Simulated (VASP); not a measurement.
ZrAl14N16 (a cell with a defect), 31 atoms in the cell. The cell holds a defect, 31 atoms: a = 6.260 Å, b = 6.260 Å, c = 10.035 Å, α = 90.00°, β = 90.00°, γ = 120.00°. 

| Quantity | Value |
| --- | --- |
| Program | VASP 6.6.1 |
| Task | single point |
| Functional | PBE |
| Potentials or basis | VASP PAW PBE potentials, release 64 (Zr_sv, N, Al) |
| Cutoff | 520 eV |
| k mesh | 1 × 1 × 1 |
| Occupations | fermi-dirac, width 0.01 eV |
| Spin | no spin polarisation |
| Dipole correction | no |
| Charge | -2 |
| Further INCAR settings | LREAL = Auto; ALGO = Normal; EDIFF = 1e-06; NBANDS = 88; NELECT = 136.0 |

Potentials or basis: VASP PAW PBE potentials, release 64 (Zr_sv, N, Al).

Command:

```console
$ cat potpaw_PBE.64/Zr_sv/POTCAR potpaw_PBE.64/N/POTCAR potpaw_PBE.64/Al/POTCAR > POTCAR
$ mpirun -np 1 vasp_gam > vasp.out
```

Hardware: 1 thread of Intel(R) Xeon(R) Processor (Emerald Rapids) (shared host).

How long does it take, and how much memory?

Run time: 2.2 min on 1 thread of Intel(R) Xeon(R) Processor (Emerald Rapids), on a shared host, peak memory 0.41 GiB. Counts: scf iterations 16, k points 1.
